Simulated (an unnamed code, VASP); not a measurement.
One calculation of Al2O3, two programs

```
Al O
1.0
     2.96293    0.00000    0.00125
    -1.48147    2.56590    0.00046
     0.00311    0.00310    7.35353
Al O
2 3
Direct
  0.00098 0.00072 0.27443
  0.99871 0.99886 0.72557
  0.33457 0.66759 0.19520
  0.66515 0.33203 0.80481
  0.00060 0.00080 0.50000
```

Change from the starting cell: all atoms moved at random, sigma 0.05 Å a component; relaxed back.

Alike in both runs: functional LDA; k mesh 12 × 12 × 4; occupations gaussian, width 0.05 eV; no spin polarisation.

The unnamed code relaxed the structure, and its values are those at the end. VASP's run is a single point on that final structure, the one shown.

```csv
,VASP,unnamed code
version,VASP 6.6.1,unnamed code
potentials or method,"VASP PAW LDA potentials, release 64 (Al, O), cutoff 600 eV","scalar-relativistic, plane waves, PAW"
valence electrons in the cell,24,24
```

The unnamed code gave:

- gap on the k mesh at the Fermi level (eV): 2.50
- least direct gap on the mesh (eV): 2.50
- pressure (GPa): 0.0
- rms of the force components (eV/Å): 0.004

Question: Estimate VASP's values.

Answer: gap on the k mesh at the Fermi level (eV): 2.49; least direct gap on the mesh (eV): 2.49; pressure (GPa): 0.7; rms of the force components (eV/Å): 0.054.

LDA's correlation is that of Perdew and Zunger in VASP and of Perdew and Wang (1992) in the unnamed code.

Run times:

|  | unnamed code | VASP |
| --- | --- | --- |
| wall time | 5.5 min | not given |
| run on | 1 thread | 1 core |
| processor | Intel Xeon at 2.5 GHz (Skylake/Cascade Lake) | Intel Xeon 8259CL |
| launch command | `dft run input.yaml --threads 1 --pin off --max-ram 2560MiB --backend cpu --events-out ev --progress --plain --runs-dir out` | `mpirun -np 1 vasp_std > vasp.out` |

Each time is that of a single run on a host shared with other jobs, which can slow it. The unnamed code's time covers its whole relaxation, of 6 steps. The unnamed code was a development build.
